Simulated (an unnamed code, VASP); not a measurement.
TaS2: VASP beside the unnamed code

INCAR

```
SYSTEM = TaS2
PREC = Accurate ; ENCUT = 400
EDIFF = 1E-6 ; ISMEAR = 0
SIGMA = 0.04 ; LREAL = .False.
LASPH = .True. ; NELM = 120
ALGO = Normal ; ISIF = 2
LWAVE = .False. ; LCHARG = .True.
LDIPOL = .True. ; IDIPOL = 3
DIPOL = 0.5 0.5 0.625 ; GGA = PS
LELF = .True. ; LVHAR = .True.
LVACPOTAV = .True. ; NBANDS = 18
GGA_COMPAT = .False. ; NELMDL = -8
```

File KPOINTS:

```
regular mesh
0
Gamma
  12 12 1
  0 0 0
```

Contents of POSCAR:

```
TaS2
1.0
    3.2677705840      0.0000000000      0.0000000000
   -1.6338852920      2.8299723394      0.0000000000
    0.0000000000      0.0000000000     24.6800000000
S Ta
2 1
Direct
    0.0000000000      0.0000000000      0.5616886658
    0.0000000000      0.0000000000      0.6885636197
    0.3333333333      0.6666666667      0.6249040681
```

Input for the unnamed code:

```yaml
crystal:
  lattice:
    - [3.267770584, 0.0, 0.0]
    - [-1.633885292, 2.8299723394, 0.0]
    - [0.0, 0.0, 24.68]
  atoms:
    - { symbol: S, position: [0.0, 0.0, 0.5616886658] }
    - { symbol: Ta, position: [0.3333333333, 0.6666666667, 0.6249040681] }
    - { symbol: S, position: [0.0, 0.0, 0.6885636197] }
basis:
  ecutwfc: 420
kpoints:
  mp_grid: { grid: [12, 12, 1] }
hamiltonian:
  xc: pbesol
scf:
  occupations: { method: gaussian, width: 0.04 }
  n_extra_bands: 7
  max_iter: 160
output:
  forces: true
  eigenvalues: true
  write_density: true
  write_potential: true
  elf: true
  volumetric_format: npy
efield:
  axis: 3
  dipole_correction: true
```

Alike in both runs: task single point; functional PBEsol; k mesh 12 × 12 × 1; occupations gaussian, width 0.04 eV; no spin polarisation.

```csv
,VASP,unnamed code
version,VASP 6.6.1,unnamed code
potentials or method,"VASP PAW PBE potentials, release 64 (S, Ta_pv), cutoff 400 eV","scalar-relativistic, plane waves, PAW"
valence electrons in the cell,23,25
```

The unnamed code gave:

* gap on the k mesh at the Fermi level (eV): none
* rms of the force components (eV/Å): 0.056

Which values does VASP return?

gap on the k mesh at the Fermi level (eV): none; rms of the force components (eV/Å): 0.060.

VASP's potentials were made for PBE, not for PBEsol. A gap of «none» marks a metal or a gap that the smearing closes. VASP's potentials hold 23 valence electrons a cell and the unnamed code's 25, so a difference there can come from the potentials and not from the codes. The unnamed code's warnings: xc potential rough in thin density.

Spin-orbit coupling is off throughout.

How long it took:

|  | VASP | unnamed code |
| --- | --- | --- |
| wall time | not given | 6.1 s |
| run on | 1 core | 2 threads |
| processor | Intel Xeon 6975P-C (Granite Rapids) | Intel Xeon Platinum 8259CL (Skylake/Cascade Lake) |
| launch command | `mpirun -np 1 vasp_std > vasp.out` | `dft run input.yaml --threads 2 --pin off --max-ram 5120MiB --backend cpu --events-out ev --progress --plain --runs-dir out` |

Each run was timed once on a shared host, so it is rough. A run may also have computed things that aren't shown. The unnamed code was a development build. These times show the scale of the cost.
